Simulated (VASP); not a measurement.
Set up this calculation in VASP 6.6.1, as the native input.

* Task: single point
* Functional: PBE
* Potentials or basis: VASP PAW PBE potentials, release 64 (Ge_d, P)
* Cutoff: 520 eV
* k mesh: 3 × 3 × 3
* Occupations: gaussian, width 0.2 eV
* Spin: no spin polarisation
* Dipole correction: no
* Further INCAR settings: ALGO = Normal; EDIFF = 1e-06; NBANDS = 44

The structure of Ge3P5 lies in POSCAR:

```
Ge3P5
1.0
    5.1528681027      0.0000000000      0.0000000000
    0.0000000000      5.1528681027      0.0000000000
    0.0000000000      0.0000000000      5.1528681027
Ge P
3 5
Direct
    0.0000000000      0.5000000000      0.5000000000
    0.5000000000      0.0000000000      0.5000000000
    0.5000000000      0.5000000000      0.0000000000
    0.5000000000      0.5000000000      0.5000000000
    0.5000000000      0.0000000000      0.0000000000
    0.0000000000      0.0000000000      0.0000000000
    0.0000000000      0.5000000000      0.0000000000
    0.0000000000      0.0000000000      0.5000000000
```

These files were run (other wordings do the same):

INCAR

```
SYSTEM = Ge3P5
PREC = Accurate
ENCUT = 520
EDIFF = 1E-6
ISMEAR = 0
SIGMA = 0.2
LREAL = .FALSE.
LASPH = .TRUE.
NELM = 80
ALGO = Normal
ISIF = 2
LWAVE = .FALSE.
LCHARG = .FALSE.
GGA = PE
NBANDS = 44
```

KPOINTS

```
Automatic mesh
0
G
  3 3 3
  0 0 0
```

Potentials or basis: VASP PAW PBE potentials, release 64 (Ge_d, P).

Run with:

```sh
$ cat potpaw_PBE.64/Ge_d/POTCAR potpaw_PBE.64/P/POTCAR > POTCAR
$ mpirun -np 1 vasp_std > vasp.out
```

It gave:

```
Pressure               : -0.4 GPa
Band gap on the k mesh : zero (an odd number of electrons rules out a gap without spin polarisation)
```

Caveat: the k points lie up to 0.41 Å⁻¹ apart, too coarse for converged energies and pressures of a metal; an odd number of electrons without spin polarisation forces a metal; a magnetic or distorted state may lie lower.

It took 15 s on 1 thread of Intel(R) Xeon(R) 6975P-C (Granite Rapids), with other jobs on the host, peak memory 0.22 GiB.
